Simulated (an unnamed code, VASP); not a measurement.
## AlN in VASP and in the unnamed code

```
CELL_PARAMETERS angstrom
3.37193 0.00000 0.00000
0.00000 3.37193 0.00000
0.00000 0.00000 4.28897
ATOMIC_POSITIONS crystal
Al 0.00000 0.50000 0.23850
Al 0.50000 0.00000 0.76150
N 0.00000 0.00000 0.00000
N 0.50000 0.50000 0.00000
```

Change from the starting cell: species swapped into the SnO type (P4/nmm, No. 129).

Alike in both runs: task relaxation of cell and atoms; functional PBE; k mesh 6 × 6 × 4; occupations gaussian, width 0.1 eV; no spin polarisation.

```csv
,VASP,unnamed code
version,VASP 6.6.1,unnamed code
potentials or method,"VASP PAW PBE potentials, release 64 (Al, N_h)","scalar-relativistic, plane waves, PAW"
plane-wave cutoff (eV),1330,420
valence electrons in the cell,16,16
```

The unnamed code gave:

```
gap on the k mesh at the Fermi level, each at its own relaxed structure (eV)  : 0.75
relaxed volume (Å³/atom)                                                      : 16.40
relaxed length of the cell vector where the two differ most in proportion (Å) : 4.524
```

Which values does VASP return?

gap on the k mesh at the Fermi level, each at its own relaxed structure (eV): 0.89; relaxed volume (Å³/atom): 17.61; relaxed length of the cell vector where the two differ most in proportion (Å): 4.859.

One of these differences is far larger than is usual between the two programs; its cause wasn't traced.

Noted on VASP's run: the volume moved by over 15 %.

Time and hardware:

|  | VASP | unnamed code |
| --- | --- | --- |
| wall time | not given | 17 s |
| run on | 1 core | 1 thread |
| processor | Intel Xeon Platinum 8375C (Ice Lake) | Arm Neoverse V2 |
| launch command | `mpirun -np 1 vasp_std > vasp.out` | `dft run input.yaml --threads 1 --pin off --max-ram 2048MiB --backend cpu --events-out ev --progress --plain --runs-dir out` |

Each run was timed once on a shared host, so it is rough. The unnamed code's time covers its whole relaxation, of 13 steps. The unnamed code was a development build.
